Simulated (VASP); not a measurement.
Input of a VASP 6.6.1 run:

INCAR

```
PREC = Accurate
ENCUT = 500
EDIFF = 1E-6
ISMEAR = 0
SIGMA = 0.2
LREAL = False
LASPH = True
NELM = 120
ALGO = Normal
ISIF = 2
LWAVE = False
LCHARG = False
GGA = PE
NBANDS = 22
GGA_COMPAT = False
```

The input KPOINTS:

```
Automatic mesh
0
Gamma
  5 5 5
```

Contents of POSCAR:

```
Cd2Te
1.0
    0.0000000000      2.8843293970      4.6369124279
    3.7008418710      0.0000000000      4.6369124279
    3.7008418710      2.8843293970      0.0000000000
Cd Te
2 1
Direct
    0.5000000000      0.0000000000      0.5000000000
    0.0000000000      0.5000000000      0.0000000000
    0.0000000000      0.0000000000      0.0000000000
```

Potentials or basis: VASP PAW PBE potentials, release 64 (Cd, Te).

Launch:

```sh
$ cat potpaw_PBE.64/Cd/POTCAR potpaw_PBE.64/Te/POTCAR > POTCAR
$ mpirun -np 1 vasp_std > vasp.out
```

**Question.** Predict the pressure.

**Answer.** 0.5 GPa.

**Question.** Predict the band gap on the k mesh.

**Answer.** Zero (bands 15 and 16 overlap by 1.68 eV).

Stress tensor (GPa, compression positive):
```
0.76 0.00 0.00
0.00 0.58 0.00
0.00 0.00 0.06
```

Caveat: spin-orbit coupling is left out, which moves the levels of the heavy elements.

Time and hardware: the PBE single point behind this (3 atoms in its input) needed 62 s of wall time on one MPI rank of Intel Xeon 8481C. The host was shared with other jobs.
